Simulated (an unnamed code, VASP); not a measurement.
ZnCdInAgSe4 in VASP and in the unnamed code

```
CELL_PARAMETERS angstrom
-6.04367 6.02457 0.00220
-6.04707 -0.00035 6.12309
-0.00487 6.02250 6.11764
ATOMIC_POSITIONS crystal
Zn 0.98893 0.00283 0.48979
Zn 0.51644 0.00789 0.49622
Se 0.86314 0.88656 0.38700
Se 0.36541 0.88591 0.38376
Se 0.88639 0.36071 0.38035
Se 0.88302 0.87697 0.86341
Se 0.36908 0.35706 0.38551
Se 0.37540 0.88058 0.85960
Se 0.88247 0.36718 0.86653
Se 0.37435 0.37432 0.87649
Ag 0.99678 0.99250 0.01749
Ag 0.99506 0.51956 0.49221
Cd 0.51042 0.49834 0.01267
Cd 0.50397 0.49749 0.48330
In 0.49926 0.98991 0.00096
In 0.98648 0.49143 0.00406
```

Alike in both runs: functional PBE; k mesh 3 × 3 × 3; occupations gaussian, width 0.1 eV; no spin polarisation.

The unnamed code relaxed the structure, and its values are those at the end. VASP's run is a single point on that final structure, the one shown.

```csv
,VASP,unnamed code
version,VASP 6.6.1,unnamed code
potentials or method,"VASP PAW PBE potentials, release 64 (Zn, Se, Ag, Cd, In_d)","scalar-relativistic, plane waves, PAW"
plane-wave cutoff (eV),520,420
valence electrons in the cell,144,256
```

|  | VASP | unnamed code | unnamed code less VASP |
| --- | --- | --- | --- |
| gap on the k mesh at the Fermi level (eV) | 0.10 | 0.10 | 0.000 |
| least direct gap on the mesh (eV) | 0.30 | 0.30 | 0.000 |
| pressure (GPa) | 0.1 | 0.0 | -0.11 |
| rms of the force components (eV/Å) | 0.014 | 0.008 | -0.0057 |

VASP's potentials hold 144 valence electrons a cell and the unnamed code's 256, so a difference there can come from the potentials and not from the codes.

Cost of the runs:

|  | VASP | unnamed code |
| --- | --- | --- |
| wall time | not given | 176 s |
| run on | 1 core | 4 threads |
| processor | Intel Xeon 8259CL | Arm Neoverse V1 |
| launch command | `mpirun -np 1 vasp_std > vasp.out` | `dft run input.yaml --threads 4 --pin off --max-ram 9216MiB --backend cpu --events-out ev --progress --plain --runs-dir out` |

Each run was timed once on a shared host, so it is rough. The unnamed code's time covers its whole relaxation, of 4 steps. The unnamed code was a development build. These times show the scale of the cost.
